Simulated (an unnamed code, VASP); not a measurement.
**Two plane-wave programs on Na**

```
Na
1.0
    -1.91662    1.91662    2.63728
     1.91662   -1.91662    2.63728
     1.85997    1.85997   -2.63728
Na
1
Direct
  0.00000 0.00000 0.00000
```

Change from the starting cell: strain -0.0300 x Voigt [0, 0, 0, 0, 0, 1], atoms carried along.

Alike in both runs: task single point; functional r2SCAN; k mesh 18 × 18 × 18; occupations gaussian, width 0.15 eV; no spin polarisation.

```csv
,VASP,unnamed code
version,VASP 6.6.1,unnamed code
potentials or method,"VASP PAW PBE potentials, release 64 (Na_pv)","scalar-relativistic, plane waves, PAW"
plane-wave cutoff (eV),520,500
valence electrons in the cell,7,9
```

```csv
,VASP,unnamed code,unnamed code less VASP
gap on the k mesh at the Fermi level (eV),none,none,-
pressure (GPa),0.0,0.0,+0.08
```

VASP's potentials were made for PBE, not for r2SCAN. A gap of «none» marks a metal or a gap that the smearing closes. The functional is the same, so the differences come from potentials, cutoffs and numerics. VASP's potentials hold 7 valence electrons a cell and the unnamed code's 9, so a difference there can come from the potentials and not from the codes.
